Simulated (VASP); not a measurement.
Crystal: Te.

```xyz
5
Lattice="5.4051 0.0000 0.0000 -2.7026 4.6810 0.0000 0.0000 0.0000 6.7042" Properties=species:S:1:pos:R:3 pbc="T T T"
Te    2.7026    1.5603    4.9764
Te    2.7026    1.5603    1.7279
Te    0.0000    0.0000    0.0000
Te    0.0000    0.0000    3.3521
Te    0.0000    3.1207    0.0000
```

```yaml
Program: VASP 6.6.1
Task: relaxation of cell and atoms
Functional: PBE
Potentials_or_basis: VASP PAW PBE potentials, release 64 (Te)
Cutoff: 600 eV
k_mesh: 12 × 12 × 6
Occupations: gaussian, width 0.1 eV
Spin: no spin polarisation
```

At the start: pressure -2.4 GPa; volume 33.93 Å³/atom.

How do energy, volume and symmetry change on relaxing?

Over 10 steps the energy falls by 21.0 meV/atom and the volume is 31.97 Å³/atom (-5.8 %); space group P-6m2 (No. 187, to 0.1 Å) before and after.

The path:
| step | energy change (eV) | largest force (eV/Å) | pressure (GPa) | volume (Å³) |
| --- | --- | --- | --- | --- |
| 1 | 0.0000 | 0.1138 | -2.38 | 169.63 |
| 2 | -0.0898 | 0.0682 | 0.69 | 157.54 |
| 3 | -0.0921 | 0.0756 | 0.20 | 159.09 |
| 4 | -0.1017 | 0.0493 | 0.16 | 159.25 |
| 5 | -0.1046 | 0.0190 | 0.14 | 159.37 |
| 6 | -0.1048 | 0.0198 | -0.07 | 160.10 |
| 7 | -0.1048 | 0.0196 | -0.01 | 159.87 |
| 8 | -0.1048 | 0.0196 | -0.01 | 159.86 |
| 9 | -0.1049 | 0.0162 | 0.00 | 159.86 |
| 10 | -0.1049 | 0.0063 | 0.00 | 159.85 |

Final structure:
```
Te
1.0
     5.36650    0.00000    0.00000
    -2.68325    4.64752    0.00000
     0.00000    0.00000    6.40925
Te
5
Direct
  0.66667 0.33333 0.73964
  0.66667 0.33333 0.26036
  0.00000 0.00000 0.00000
  0.00000 0.00000 0.50000
  0.33333 0.66667 0.00000
```

Run time: the PBE cell relaxation behind this (5 atoms in its input) took 15 min of wall time on one MPI rank of AMD EPYC 9R45 (Zen 5). The command was `mpirun -np 1 vasp_std > vasp.out`. The host was shared with other jobs, which can slow a run.
